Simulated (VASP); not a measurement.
Here is a VASP 6.6.1 calculation.

INCAR

```
SYSTEM = Na3SBr
ALGO     = Normal         ! electronic algorithm
EDIFF    = 1E-8           ! SCF threshold, eV
ENCUT    = 600            ! plane-wave cutoff, eV
IBRION   = 6              ! ionic algorithm
ISIF     = 3              ! what is computed and relaxed
ISMEAR   = 0              ! smearing method
LASPH    = .True.         ! aspherical terms in the spheres
LCHARG   = .True.         ! write CHGCAR
LREAL    = .False.        ! projectors in reciprocal space
LWAVE    = .False.        ! write WAVECAR
NBANDS   = 25             ! bands
NELM     = 80             ! most SCF steps
NFREE    = 2            
NSW      = 1              ! ionic steps
POTIM    = 0.015          ! step
PREC     = Accurate       ! precision mode
SIGMA    = 0.01           ! smearing width, eV
```

The input KPOINTS:

```
k-points
0
Gamma
  6 6 6
  0 0 0
```

The input POSCAR:

```
Na3SBr
1.0
    4.9736000000      0.0000000000      0.0000000000
    0.0000000000      4.9736000000      0.0000000000
    0.0000000000      0.0000000000      4.9736000000
Br S Na
1 1 3
Direct
    0.0000000000      0.0000000000      0.0000000000
    0.5000000000      0.5000000000      0.5000000000
    0.5000000000      0.5000000000      0.0000000000
    0.5000000000      0.0000000000      0.5000000000
    0.0000000000      0.5000000000      0.5000000000
```

Potentials or basis: VASP PAW LDA potentials, release 64 (Br, S, Na_pv).

The run is started by

```console
$ cat potpaw_LDA.64/Br/POTCAR potpaw_LDA.64/S/POTCAR potpaw_LDA.64/Na_pv/POTCAR > POTCAR
$ mpirun -np 1 vasp_std > vasp.out
```

**Question.** Predict the elastic constants C11, C12, C44.

**Answer.** 79, 9, 7 GPa.

**Question.** Estimate the Voigt bulk modulus.

**Answer.** 32 GPa.

**Question.** Estimate the most unstable mode.

**Answer.** 62i cm⁻¹.

**Question.** Predict the highest phonon frequency at Γ, LO-TO splitting left out.

**Answer.** 414 cm⁻¹.

Clamped-ion elastic tensor (GPa):
```
79  9  9  0  0  0
 9 79  9  0  0  0
 9  9 79  0  0  0
 0  0  0  7  0  0
 0  0  0  0  7  0
 0  0  0  0  0  7
```

Note on the elastic constants: the cell is under a pressure of 2.1 GPa, the mean of the first three numbers on the first "in kB" line of OUTCAR. By the convention of its IBRION = 6 tables, VASP leaves the pressure out of the nine constants of the upper-left block (C11, C12, …, C33). The slopes of stress against strain, which give the moduli and decide stability, include it. So 2.1 GPa was added to those nine, and the others, such as C44, are unchanged. That makes C11 79 GPa in place of 77, and the Voigt bulk modulus 32 GPa in place of 30.

Caveat: the cell is under stress, which shifts elastic constants; some modes are imaginary.

Run time: the LDA elastic-constant run behind this (5 atoms in its input) took 42 min of wall time on one MPI rank of virtual AMD Turin. The host was shared with other jobs.
